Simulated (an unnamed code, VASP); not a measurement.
## C25O in VASP and in the unnamed code

File INCAR:

```
PREC = Accurate
ENCUT = 520
EDIFF = 1E-6
ISMEAR = 0
SIGMA = 0.05
LREAL = Auto
LASPH = True
NELM = 80
ALGO = Normal
ISIF = 2
LWAVE = False
LCHARG = True
LDIPOL = True
IDIPOL = 3
DIPOL = 0.5 0.5 0.301
GGA = PE
LELF = True
LVHAR = True
LVACPOTAV = True
NBANDS = 72
```

The input KPOINTS:

```
Automatic mesh
0
Gamma
  6 6 1
```

Contents of POSCAR:

```
C25O
1.0
    5.0509324483      0.0000000000      0.0000000000
   -2.5254662241      4.3742358130      0.0000000000
    0.0000000000      0.0000000000     24.3675695640
C O
25 1
Direct
    0.1666666667      0.3333333333      0.1641526041
    0.1666666667      0.8333333333      0.1641526041
    0.6666666667      0.3333333333      0.1641526041
    0.6666666667      0.8333333333      0.1641526041
    0.0000000000      0.0000000000      0.1853081253
    0.0000000000      0.5000000000      0.1853081253
    0.5000000000      0.0000000000      0.1853081253
    0.5000000000      0.5000000000      0.1853081253
    0.0000000000      0.0000000000      0.2487746889
    0.0000000000      0.5000000000      0.2487746889
    0.5000000000      0.0000000000      0.2487746889
    0.5000000000      0.5000000000      0.2487746889
    0.3333333333      0.1666666667      0.2625971826
    0.3333333333      0.6666666667      0.2625971826
    0.8333333333      0.1666666667      0.2625971826
    0.8333333333      0.6666666667      0.2625971826
    0.3333333333      0.1666666667      0.4254554106
    0.3333333333      0.6666666667      0.4254554106
    0.8333333333      0.1666666667      0.4254554106
    0.8333333333      0.6666666667      0.4254554106
    0.1666666667      0.3333333333      0.4254658856
    0.1666666667      0.8333333333      0.4254658856
    0.6666666667      0.3333333333      0.4254658856
    0.6666666667      0.8333333333      0.4254658856
    0.6666666667      0.8333333333      0.4898957827
    0.9318558448      0.9659279224      0.4898957827
```

Input for the unnamed code:

```yaml
crystal:
  lattice:
    - [5.0509324483, 0.0, 0.0]
    - [-2.5254662241, 4.374235813, 0.0]
    - [0.0, 0.0, 24.367569564]
  atoms:
    - { symbol: C, position: [0.1666666667, 0.3333333333, 0.1641526041] }
    - { symbol: C, position: [0.1666666667, 0.8333333333, 0.1641526041] }
    - { symbol: C, position: [0.6666666667, 0.3333333333, 0.1641526041] }
    - { symbol: C, position: [0.6666666667, 0.8333333333, 0.1641526041] }
    - { symbol: C, position: [0.0, 0.0, 0.1853081253] }
    - { symbol: C, position: [0.0, 0.5, 0.1853081253] }
    - { symbol: C, position: [0.5, 0.0, 0.1853081253] }
    - { symbol: C, position: [0.5, 0.5, 0.1853081253] }
    - { symbol: C, position: [0.0, 0.0, 0.2487746889] }
    - { symbol: C, position: [0.0, 0.5, 0.2487746889] }
    - { symbol: C, position: [0.5, 0.0, 0.2487746889] }
    - { symbol: C, position: [0.5, 0.5, 0.2487746889] }
    - { symbol: C, position: [0.3333333333, 0.1666666667, 0.2625971826] }
    - { symbol: C, position: [0.3333333333, 0.6666666667, 0.2625971826] }
    - { symbol: C, position: [0.8333333333, 0.1666666667, 0.2625971826] }
    - { symbol: C, position: [0.8333333333, 0.6666666667, 0.2625971826] }
    - { symbol: C, position: [0.3333333333, 0.1666666667, 0.4254554106] }
    - { symbol: C, position: [0.3333333333, 0.6666666667, 0.4254554106] }
    - { symbol: C, position: [0.8333333333, 0.1666666667, 0.4254554106] }
    - { symbol: C, position: [0.8333333333, 0.6666666667, 0.4254554106] }
    - { symbol: C, position: [0.1666666667, 0.3333333333, 0.4254658856] }
    - { symbol: C, position: [0.1666666667, 0.8333333333, 0.4254658856] }
    - { symbol: C, position: [0.6666666667, 0.3333333333, 0.4254658856] }
    - { symbol: C, position: [0.6666666667, 0.8333333333, 0.4254658856] }
    - { symbol: C, position: [0.6666666667, 0.8333333333, 0.4898957827] }
    - { symbol: O, position: [0.9318558448, 0.9659279224, 0.4898957827] }
basis:
  ecutwfc: 420
kpoints:
  mp_grid: { grid: [6, 6, 1] }
hamiltonian:
  xc: pbe
  pseudopotentials: { kind: paw, paw: { folder: soft_1 } }
scf:
  occupations: { method: gaussian, width: 0.05 }
output:
  forces: true
  eigenvalues: true
efield:
  axis: 3
  dipole_correction: true
  ramp_width: 0.04
```

Alike in both runs: task single point; functional PBE; k mesh 6 × 6 × 1; occupations gaussian, width 0.05 eV; no spin polarisation.

|  | VASP | unnamed code |
| --- | --- | --- |
| version | VASP 6.6.1 | unnamed code |
| potentials or method | VASP PAW PBE potentials, release 64 (C, O) | scalar-relativistic, plane waves, PAW |
| plane-wave cutoff (eV) | 520 | 420 |
| valence electrons in the cell | 106 | 106 |

The unnamed code gave:

```
gap on the k mesh at the Fermi level (eV)  : none
rms of the force components (eV/Å)         : 2.770
work function, face that differs most (eV) : 5.64
```

**Question.** What did VASP give for the same quantities?

**Answer.** gap on the k mesh at the Fermi level (eV): none; rms of the force components (eV/Å): 2.794; work function, face that differs most (eV): 5.64.

Atom by atom the forces differ by 0.133 eV/Å (rms over components). A gap of «none» marks a metal or a gap that the smearing closes.

Noted on VASP's run: the standard files for N, O and F lose accuracy on very short bonds.

How long it took:

|  | VASP | unnamed code |
| --- | --- | --- |
| wall time | not given | 63 s |
| run on | 1 core | 2 threads |
| processor | Intel Xeon 6975P-C (Granite Rapids) | Arm Neoverse N1 |
| launch command | `mpirun -np 1 vasp_std > vasp.out` | `dft run input.yaml --threads 2 --pin off --max-ram 6144MiB --backend cpu --events-out ev --progress --plain --runs-dir out` |

Each time is that of a single run on a host shared with other jobs, which can slow it. A run may also have computed things that aren't shown. The unnamed code was a development build. These times show the scale of the cost.
